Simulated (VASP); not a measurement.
Set up this calculation in VASP 6.6.1, as the native input.

```yaml
Task: single point
Functional: r2SCAN
Potentials_or_basis: VASP PAW PBE potentials, release 64 (Cu, I)
Cutoff: 660 eV
k_mesh: 6 × 6 × 6
Occupations: gaussian, width 0.01 eV
Spin: no spin polarisation
Dipole_correction: no
Further_INCAR_settings: ALGO = Normal; EDIFF = 1e-06; NBANDS = 16
```

The system is CuI.

```
Cu I
1.0
     0.00000    3.01214    3.01214
     3.01214    0.00000    3.01214
     3.01214    3.01214    0.00000
Cu I
1 1
Cartesian
  1.5061 1.5061 1.5061
  0.0000 0.0000 0.0000
```

One way to write it, as run:

POSCAR

```
CuI
1.0
    0.0000000000      3.0121404291      3.0121404291
    3.0121404291      0.0000000000      3.0121404291
    3.0121404291      3.0121404291      0.0000000000
Cu I
1 1
Direct
    0.2500000000      0.2500000000      0.2500000000
    0.0000000000      0.0000000000      0.0000000000
```

INCAR.step1

```
ALGO = Normal
EDIFF = 1E-5
ENCUT = 660
GGA = PE
GGA_COMPAT = F
ISMEAR = 0
LASPH = T
LCHARG = F
LREAL = F
LWAVE = T
NBANDS = 16
NELM = 120
PREC = Accurate
SIGMA = 0.01
```

INCAR.step2

```
ALGO = Normal
EDIFF = 1E-6
ENCUT = 660
GGA_COMPAT = F
ISIF = 2
ISMEAR = 0
ISTART = 1
LASPH = T
LCHARG = T
LELF = T
LMIXTAU = T
LREAL = F
LVHAR = T
LWAVE = F
METAGGA = R2SCAN
NBANDS = 16
NELM = 120
PREC = Accurate
SIGMA = 0.01
```

KPOINTS

```
k-points
0
Gamma
  6 6 6
```

Potentials or basis: VASP PAW PBE potentials, release 64 (Cu, I).

Command:

```sh
$ cat potpaw_PBE.64/Cu/POTCAR potpaw_PBE.64/I/POTCAR > POTCAR
$ cp INCAR.step1 INCAR
$ mpirun -np 1 vasp_std > vasp.out
$ cp INCAR.step2 INCAR
$ mpirun -np 1 vasp_std > vasp.out
```

It gave:

The pressure is -0.1 GPa and the band gap on the k mesh is 1.67 eV.

Caveat: the PAW data sets were made with another functional, which shifts forces and pressure a little; spin-orbit coupling is left out, which moves the levels of the heavy elements.

Wall time 2.8 min on 1 thread of Intel Xeon 8481C, on a shared host, peak memory 0.22 GiB.
